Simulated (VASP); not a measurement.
# CaB2H8 (P4_2/m) in VASP: electric field gradients with r2SCAN

Aim: the electric field gradients of CaB2H8 with r2SCAN.

Everything below comes from runs of VASP 6.6.1. Logs are shortened: lines on timing, memory, paths and dates and some standing lists are left out, and cuts for length are marked.

**1. The cell of the first run**

The structure is tetragonal, space group P4_2/m (No. 84). The conventional cell has a = 6.979 Å, b = 6.979 Å, c = 4.362 Å, α = 90.00°, β = 90.00°, γ = 90.00°. Ca (site symmetry 2/m) has 14 H at 2.29 to 3.21 Å and 6 B at 2.89 to 3.03 Å within 3.3 Å. Within 1.6 Å of B (site symmetry m) lie 4 H at 1.22 to 1.23 Å. Within 1.6 Å of H (site symmetry m) lie 1 B at 1.23 Å. H (site symmetry 1) has 1 B at 1.22 Å within 1.6 Å. Within 1.6 Å of H (site symmetry m) lie 1 B at 1.23 Å.

**2. Electric field gradients, r2SCAN**

File POSCAR:

```
CaB2H8
1.0
    6.9788680000      0.0000000000      0.0000000000
    0.0000000000      6.9788680000      0.0000000000
    0.0000000000      0.0000000000      4.3619550000
Ca B H
2 4 16
Direct
    0.0000000000      0.5000000000      0.5000000000
    0.5000000000      0.0000000000      0.0000000000
    0.7983840000      0.6836300000      0.0000000000
    0.2016160000      0.3163700000      0.0000000000
    0.3163700000      0.7983840000      0.5000000000
    0.6836300000      0.2016160000      0.5000000000
    0.6231780000      0.6951130000      0.0000000000
    0.3768220000      0.3048870000      0.0000000000
    0.3048870000      0.6231780000      0.5000000000
    0.6951130000      0.3768220000      0.5000000000
    0.8663530000      0.7611090000      0.7731070000
    0.1336470000      0.2388910000      0.7731070000
    0.2388910000      0.8663530000      0.2731070000
    0.7611090000      0.1336470000      0.2731070000
    0.8663530000      0.7611090000      0.2268930000
    0.1336470000      0.2388910000      0.2268930000
    0.2388910000      0.8663530000      0.7268930000
    0.7611090000      0.1336470000      0.7268930000
    0.8286000000      0.5099400000      0.0000000000
    0.1714000000      0.4900600000      0.0000000000
    0.4900600000      0.8286000000      0.5000000000
    0.5099400000      0.1714000000      0.5000000000
```

File INCAR.step1:

```
PREC     = Accurate       # precision mode
ENCUT    = 520            # plane-wave cutoff, eV
ISMEAR   = -1             # smearing method
SIGMA    = 0.02           # smearing width, eV
LREAL    = Auto         
LASPH    = True           # aspherical terms in the spheres
NELM     = 100            # most SCF steps
NBANDS   = 41             # bands
GGA      = PE             # functional
ALGO     = Normal         # electronic algorithm
EDIFF    = 1E-4           # SCF threshold, eV
LWAVE    = True           # write WAVECAR
LCHARG   = False          # write CHGCAR
```

File INCAR.step2:

```
PREC     = Accurate       # precision mode
ENCUT    = 520            # plane-wave cutoff, eV
EDIFF    = 1E-8           # SCF threshold, eV
ISMEAR   = -1             # smearing method
SIGMA    = 0.02           # smearing width, eV
LREAL    = Auto         
LASPH    = True           # aspherical terms in the spheres
NELM     = 100            # most SCF steps
ALGO     = Normal         # electronic algorithm
ISIF     = 2              # what is computed and relaxed
LWAVE    = False          # write WAVECAR
LCHARG   = False          # write CHGCAR
METAGGA  = R2SCAN         # meta-GGA
LMIXTAU  = True         
LEFG     = True         
NBANDS   = 41             # bands
ISTART   = 1
```

File KPOINTS:

```
Automatic mesh
0
Gamma
  4 4 7
```

Potentials or basis: VASP PAW PBE potentials, release 64 (Ca_sv, B, H).

The run is started by

```bash
$ cat potpaw_PBE.64/Ca_sv/POTCAR potpaw_PBE.64/B/POTCAR potpaw_PBE.64/H/POTCAR > POTCAR
$ cp INCAR.step1 INCAR
$ mpirun -np 1 vasp_std > vasp.out
$ cp INCAR.step2 INCAR
$ mpirun -np 1 vasp_std > vasp.out
```

OUTCAR:

```text
PREC = Accurate
   ENCUT = 520
   EDIFF = 1E-8
   ISMEAR = -1
   LREAL = Auto
   LASPH = True
   NELM = 100
   ISIF = 2
   METAGGA = R2SCAN
   ISTART = 1

 ion  position               nearest neighbor table
   1  0.000  0.500  0.500-
   2  0.500  0.000  0.000-
   3  0.798  0.684  0.000-  11 1.22  15 1.22   7 1.23  19 1.23
   4  0.202  0.316  0.000-  12 1.22  16 1.22   8 1.23  20 1.23
   5  0.316  0.798  0.500-  13 1.22  17 1.22   9 1.23  21 1.23
   6  0.684  0.202  0.500-  14 1.22  18 1.22  10 1.23  22 1.23
   7  0.623  0.695  0.000-   3 1.23
   8  0.377  0.305  0.000-   4 1.23
   9  0.305  0.623  0.500-   5 1.23
  10  0.695  0.377  0.500-   6 1.23
  11  0.866  0.761  0.773-   3 1.22
  12  0.134  0.239  0.773-   4 1.22
[... 8 lines left out ...]
  21  0.490  0.829  0.500-   5 1.23
  22  0.510  0.171  0.500-   6 1.23

  LATTYP: Found a simple tetragonal cell.
 ALAT       =     6.9788680000
 C/A-ratio  =     0.6250232846

  Lattice vectors:

 A1 = (   6.9788680000,   0.0000000000,   0.0000000000)
 A2 = (   0.0000000000,   6.9788680000,   0.0000000000)
 A3 = (   0.0000000000,   0.0000000000,   4.3619550000)

Analysis of symmetry for initial positions (statically):
=====================================================================
 Subroutine PRICEL returns:
 Original cell was already a primitive cell.

 Routine SETGRP: Setting up the symmetry group for a
 simple tetragonal supercell.

 Subroutine GETGRP returns: Found  8 space group operations
 (whereof  4 operations were pure point group operations)
 out of a pool of 16 trial point group operations.

The static configuration has the point symmetry C_2h.
 The point group associated with its full space group is C_4h.

Analysis of symmetry for dynamics (positions and initial velocities):
=====================================================================
 Subroutine PRICEL returns:
 Original cell was already a primitive cell.

 Routine SETGRP: Setting up the symmetry group for a
 simple tetragonal supercell.

 Subroutine GETGRP returns: Found  8 space group operations
 (whereof  4 operations were pure point group operations)
 out of a pool of 16 trial point group operations.

[... 1131 lines left out ...]

------------------------ aborting loop because EDIFF is reached ----------------------------------------

  FORCE on cell =-STRESS in cart. coord.  units (eV):
  Direction    XX          YY          ZZ          XY          YZ          ZX
  --------------------------------------------------------------------------------------
  -------------------------------------------------------------------------------------
  Total       -1.9804188     -1.9804188     -1.2315708      0.0000001      0.0000000      0.0000000
  in kB      -14.9353868    -14.9353868     -9.2879277      0.0000009      0.0000000      0.0000000
  external PRESSURE =     -13.0529004 kB  Pullay stress =       0.0000000 kB

 VOLUME and BASIS-vectors are now :
 -----------------------------------------------------------------------------
  energy-cutoff  :      520.00
  volume of cell :      212.45
      direct lattice vectors                 reciprocal lattice vectors
     6.978868000  0.000000000  0.000000000     0.143289714  0.000000000  0.000000000
     0.000000000  6.978868000  0.000000000     0.000000000  0.143289714  0.000000000
     0.000000000  0.000000000  4.361955000     0.000000000  0.000000000  0.229255001

 POSITION                                       TOTAL-FORCE (eV/Angst)
 -----------------------------------------------------------------------------------
      0.00000      3.48943      2.18098         0.000000      0.000000      0.000000
      3.48943      0.00000      0.00000         0.000000      0.000000      0.000000
      5.57182      4.77096      0.00000        -0.142092     -0.068716      0.000000
      1.40705      2.20790      0.00000         0.142092      0.068716      0.000000
      2.20790      5.57182      2.18098         0.068716     -0.142092      0.000000
      4.77096      1.40705      2.18098        -0.068716      0.142092      0.000000
[... 14 lines left out ...]
      3.42006      5.78269      2.18098        -0.131745     -0.007569      0.000000
      3.55880      1.19618      2.18098         0.131745      0.007569      0.000000
 -----------------------------------------------------------------------------------
    total drift:                               -0.000000     -0.000000      0.000000

  FREE ENERGIE OF THE ION-ELECTRON SYSTEM (eV)
  ---------------------------------------------------
  free  energy   TOTEN  =      -107.3405044872 eV

  energy  without entropy=     -107.3405044871  energy(sigma->0) =     -107.34050449

 Electric field gradients (V/A^2)
---------------------------------------------------------------------
 ion       V_xx      V_yy      V_zz      V_xy      V_xz      V_yz
---------------------------------------------------------------------
   1      -3.546     9.523    -5.978     8.816    -0.000     0.000
   2       9.523    -3.546    -5.978    -8.816     0.000     0.000
   3      -0.309     1.063    -0.753    -1.537     0.000    -0.000
   4      -0.309     1.063    -0.753    -1.537    -0.000     0.000
   5       1.063    -0.309    -0.753     1.537     0.000     0.000
   6       1.063    -0.309    -0.753     1.537     0.000    -0.000
[... 14 lines left out ...]
  21      15.636    -8.549    -7.087     5.355     0.000     0.000
  22      15.636    -8.549    -7.087     5.355    -0.000    -0.000
---------------------------------------------------------------------

 Electric field gradients after diagonalization (V/A^2)
 (convention: |V_zz| > |V_xx| > |V_yy|)
----------------------------------------------------------------------
 ion       V_xx      V_yy      V_zz     asymmetry (V_yy - V_xx)/ V_zz
----------------------------------------------------------------------
   1      -7.985    -5.978    13.963       0.144
   2      -7.985    -5.978    13.963       0.144
   3      -1.306    -0.753     2.060       0.268
   4      -1.306    -0.753     2.060       0.268
   5      -1.306    -0.753     2.060       0.268
   6      -1.306    -0.753     2.060       0.268
[... 14 lines left out ...]
  21      -9.682    -7.087    16.769       0.155
  22      -9.682    -7.087    16.769       0.155
----------------------------------------------------------------------

           NMR quadrupolar parameters

 Cq : quadrupolar parameter    Cq=e*Q*V_zz/h
 eta: asymmetry parameters     (V_yy - V_xx)/ V_zz
 Q  : nuclear electric quadrupole moment in mb (millibarn)
----------------------------------------------------------------------
 ion       Cq(MHz)       eta       Q (mb)
----------------------------------------------------------------------
   1       0.034       0.144       1.000
   2       0.034       0.144       1.000
   3       0.005       0.268       1.000
   4       0.005       0.268       1.000
   5       0.005       0.268       1.000
   6       0.005       0.268       1.000
[... 14 lines left out ...]
  21       0.041       0.155       1.000
  22       0.041       0.155       1.000
----------------------------------------------------------------------
```

Wall time 14 min (1 thread of Intel Xeon Platinum 8488C (Sapphire Rapids), shared host); peak memory 0.39 GiB.

Results:

```yaml
Free_energy: -107.3405 eV
Pressure: -1.3 GPa
Largest_force: 0.159 eV/Å
Band_gap_on_the_k_mesh: 5.62 eV (least direct gap 5.84 eV)
Largest_electric_field_gradient_by_atom: Ca +14.0; B +2.1; H +18.4, +17.7, +16.8 (each value once) V/Å²
```

Forces in eV/Å, atoms in the order of the input:
```
Ca   0.000  0.000  0.000
Ca   0.000  0.000  0.000
B   -0.142 -0.069  0.000
B    0.142  0.069  0.000
B    0.069 -0.142  0.000
B   -0.069  0.142  0.000
H    0.157 -0.025  0.000
H   -0.157  0.025  0.000
H    0.025  0.157  0.000
H   -0.025 -0.157  0.000
H   -0.015 -0.019  0.053
H    0.015  0.019  0.053
H    0.019 -0.015  0.053
H   -0.019  0.015  0.053
H   -0.015 -0.019 -0.053
H    0.015  0.019 -0.053
H    0.019 -0.015 -0.053
H   -0.019  0.015 -0.053
H   -0.008  0.132  0.000
H    0.008 -0.132  0.000
H   -0.132 -0.008  0.000
H    0.132  0.008  0.000
```

Levels at points of the mesh, in eV from the valence-band top:
| k point | band 22 | band 23 | band 24 | band 25 | band 26 | band 27 |
| --- | --- | --- | --- | --- | --- | --- |
| (0.00, 0.00, 0.00) | -0.27 | -0.27 | -0.21 | 5.64 | 6.05 | 6.19 |
| (0.50, 0.00, 0.00) | -0.59 | -0.50 | -0.41 | 6.00 | 6.01 | 6.62 |
| (0.50, 0.50, 0.00) | -0.59 | -0.59 | 0.00 | 5.84 | 5.84 | 6.71 |

Electric field gradients, principal values (V/Å²):
```tsv
atom	least	middle	greatest (by size)
1 Ca	-5.978	-7.985	13.963
2 Ca	-5.978	-7.985	13.963
3 B	-0.753	-1.306	2.060
4 B	-0.753	-1.306	2.060
5 B	-0.753	-1.306	2.060
6 B	-0.753	-1.306	2.060
7 H	-8.167	-10.264	18.431
8 H	-8.167	-10.264	18.431
9 H	-8.167	-10.264	18.431
10 H	-8.167	-10.264	18.431
11 H	-7.538	-10.155	17.693
12 H	-7.538	-10.155	17.693
13 H	-7.538	-10.155	17.693
14 H	-7.538	-10.155	17.693
15 H	-7.538	-10.155	17.693
16 H	-7.538	-10.155	17.693
17 H	-7.538	-10.155	17.693
18 H	-7.538	-10.155	17.693
19 H	-7.087	-9.682	16.769
20 H	-7.087	-9.682	16.769
21 H	-7.087	-9.682	16.769
22 H	-7.087	-9.682	16.769
```

Caveat: without QUAD_EFG the Cq values of the log hold for a quadrupole moment of 1 mb, not for the nuclei; the PAW data sets were made with another functional, which shifts forces and pressure a little.
